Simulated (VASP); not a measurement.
# HfTe2: single point with PBE+D3(BJ)

The system is HfTe2, a slab with vacuum.

```
Hf Te
1.0
     4.11300    0.00000    0.00000
    -2.05650    3.56196    0.00000
     0.00000    0.00000   32.00000
Hf Te
1 2
Direct
  0.00000 0.00000 0.50000
  0.33333 0.66667 0.55998
  0.66667 0.33333 0.44002
```

```
Program                : VASP 6.6.1
Task                   : single point
Functional             : PBE
Dispersion             : D3(BJ)
Potentials or basis    : VASP PAW PBE potentials, release 64 (Hf_pv, Te)
Cutoff                 : 400 eV
k mesh                 : 12 × 12 × 1
Occupations            : gaussian, width 0.1 eV
Spin                   : no spin polarisation
Dipole correction      : yes
Further INCAR settings : ALGO = Normal; EDIFF = 1e-06; NBANDS = 18; NELMDL = -8
```

* Largest force: 1.634 eV/Å
* Band gap on the k mesh: zero (bands 11 and 12 overlap by 0.19 eV)
* Dispersion energy per atom: -0.265 eV

Forces in eV/Å, atoms in the order of the input:
```
Hf   0.000  0.000  0.000
Te   0.000  0.000 -1.634
Te   0.000  0.000  1.634
```

Levels at points of the mesh, in eV from the Fermi level:
```csv
k point,band 8,band 9,band 10,band 11,band 12,band 13,band 14,band 15
"(0.00, 0.00, 0.00)",-1.66,-1.44,0.19,0.19,0.80,0.88,0.88,3.25
"(0.50, 0.00, 0.00)",-2.37,-1.87,-1.79,-0.96,0.01,2.09,2.14,2.99
```

Run time: 4 min on 1 thread of Intel Xeon 8481C (shared host), peak memory 0.44 GiB.

Caveat: spin-orbit coupling is left out, which moves the levels of the heavy elements.
